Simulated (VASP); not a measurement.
**InCoB3: single point with PBE**

InCoB3:

```
CELL_PARAMETERS angstrom
3.32450 0.00000 0.00000
1.66225 -9.59620 0.00000
0.00000 0.00000 -3.25888
ATOMIC_POSITIONS crystal
Co 0.20500 0.59000 0.75000
Co 0.79500 0.41000 0.25000
B 0.65300 0.69400 0.75000
B 0.34700 0.30600 0.25000
B 0.32600 0.34800 0.75000
B 0.67400 0.65200 0.25000
B 0.52500 0.95000 0.75000
B 0.47500 0.05000 0.25000
In 0.92800 0.14400 0.75000
In 0.07200 0.85600 0.25000
```

| Item | Value |
| --- | --- |
| Program | VASP 6.6.1 |
| Task | single point |
| Functional | PBE |
| Potentials or basis | VASP PAW PBE potentials, release 64 (Co, B, In_d) |
| Cutoff | 520 eV |
| k mesh | 6 × 6 × 6 |
| Occupations | gaussian, width 0.0536 eV |
| Spin | no spin polarisation |

- Pressure: 2.2 GPa
- Largest force: 1.978 eV/Å
- Band gap on the k mesh: zero (bands 31 and 32 overlap by 1.37 eV)

Forces in eV/Å, atoms in the order of the input:
```
Co   0.000  1.978  0.000
Co   0.000 -1.978  0.000
B    0.000 -1.258  0.000
B    0.000  1.258  0.000
B    0.000 -1.898  0.000
B    0.000  1.898  0.000
B    0.000 -1.449  0.000
B    0.000  1.449  0.000
In   0.000 -1.493  0.000
In   0.000  1.493  0.000
```

Stress tensor (GPa, compression positive):
```
 15.30   0.00   0.00
  0.00   4.89   0.00
  0.00   0.00 -13.63
```

Levels at points of the mesh, in eV from the Fermi level:
| k point | band 27 | band 28 | band 29 | band 30 | band 31 | band 32 | band 33 | band 34 | band 35 | band 36 |
| --- | --- | --- | --- | --- | --- | --- | --- | --- | --- | --- |
| (0.00, 0.00, 0.00) | -1.01 | -0.87 | -0.55 | 0.07 | 0.27 | 1.48 | 1.69 | 2.00 | 2.28 | 3.26 |
| (0.50, 0.00, 0.00) | -1.39 | -0.94 | -0.93 | -0.77 | -0.12 | 0.31 | 0.32 | 1.69 | 2.89 | 3.12 |
| (0.00, 0.50, 0.00) | -1.01 | -0.87 | -0.53 | -0.28 | 0.09 | 1.25 | 1.83 | 2.00 | 2.75 | 3.54 |
| (0.00, 0.00, 0.50) | -0.69 | -0.69 | -0.30 | -0.30 | 1.01 | 1.01 | 2.77 | 2.77 | 3.06 | 3.06 |
| (0.50, 0.00, 0.50) | -1.82 | -1.82 | -1.15 | -1.15 | -0.28 | -0.28 | 0.29 | 0.29 | 1.26 | 1.26 |
| (0.00, 0.50, 0.50) | -0.55 | -0.55 | -0.08 | -0.08 | 1.03 | 1.03 | 1.63 | 1.63 | 3.20 | 3.20 |

It took 3.7 min on 1 thread of AMD EPYC 9R45 96-Core Processor (Zen 5), on a shared host, peak memory 0.3 GiB.

Caveat: the stress differs along the axes, from -14 to 15 GPa; spin-orbit coupling is left out, which moves the levels of the heavy elements; the run has no spin polarisation; forces of over 1 eV/Å act on the atoms, so gaps and moduli don't describe the material at rest. Spin polarisation is off, so any magnetic state and its effect on volume and gap are missing.
